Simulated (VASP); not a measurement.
Here is a VASP 6.6.1 calculation.

Contents of INCAR:

```
  PREC = Accurate
  ENCUT = 500
  EDIFF = 1E-6
  ISMEAR = -1
  SIGMA = 0.08
  LREAL = F
  LASPH = T
  NELM = 120
  ALGO = Normal
  ISIF = 2
  LWAVE = F
  LCHARG = T
  GGA = PS
  LELF = T
  LVHAR = T
  NBANDS = 8
  GGA_COMPAT = F
```

File KPOINTS:

```
Automatic mesh
0
Gamma
  16 16 16
```

File POSCAR:

```
B
1.0
    0.0000000000      1.4324167111      1.4324167111
    1.4324167111      0.0000000000      1.4324167111
    1.4324167111      1.4324167111      0.0000000000
B
1
Direct
    0.0000000000      0.0000000000      0.0000000000
```

Potentials or basis: VASP PAW PBE potentials, release 64 (B).

Command:

```console
$ cat potpaw_PBE.64/B/POTCAR > POTCAR
$ mpirun -np 1 vasp_std > vasp.out
```

Problem. Estimate the pressure.

Solution. -2.5 GPa.

Caveat: the PAW data sets were made with another functional, which shifts forces and pressure a little.

Time and hardware: the PBEsol single point behind this took 5.8 s on one MPI rank of Intel Xeon 8259CL. The host was shared, so the time is rough.
